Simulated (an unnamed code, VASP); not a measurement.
# Zr3TiC4 in VASP and in the unnamed code

```
Zr Ti C
1.0
     3.45117   -4.88069    0.00000
     3.45117    4.88069    0.00000
     0.00000    0.00000    3.45117
Zr Ti C
3 1 4
Direct
  0.50000 0.50000 0.00000
  0.50000 0.00000 0.50000
  0.00000 0.50000 0.50000
  0.00000 0.00000 0.00000
  0.75000 0.25000 0.00000
  0.75000 0.75000 0.50000
  0.25000 0.25000 0.50000
  0.25000 0.75000 0.00000
```

Alike in both runs: task relaxation of cell and atoms; functional PBE; k mesh 4 × 4 × 6; occupations gaussian, width 0.1 eV; no spin polarisation.

```csv
,VASP,unnamed code
version,VASP 6.6.1,unnamed code
potentials or method,"VASP PAW PBE potentials, release 64 (Zr_sv, Ti_sv, C)","scalar-relativistic, plane waves, PAW"
plane-wave cutoff (eV),600,420
valence electrons in the cell,64,64
```

The unnamed code gave:

```
gap on the k mesh at the Fermi level, each at its own relaxed structure (eV)  : none
relaxed volume (Å³/atom)                                                      : 12.38
relaxed length of the cell vector where the two differ most in proportion (Å) : 3.279
```

Q: Which values does VASP return?

A: gap on the k mesh at the Fermi level, each at its own relaxed structure (eV): none; relaxed volume (Å³/atom): 12.38; relaxed length of the cell vector where the two differ most in proportion (Å): 3.280.

A gap of «none» marks a metal or a gap that the smearing closes.

Time and hardware:

- unnamed code: 81 s of wall time on 1 thread of an Intel Xeon at 2.5 GHz (Skylake/Cascade Lake), started by `dft run input.yaml --threads 1 --pin off --max-ram 2560MiB --backend cpu --events-out ev --progress --plain --runs-dir out`.

Each run was timed once on a host shared with other jobs, which can slow it. The unnamed code's time covers its whole relaxation, of 6 steps. The unnamed code was a development build. These times show the scale of the cost.
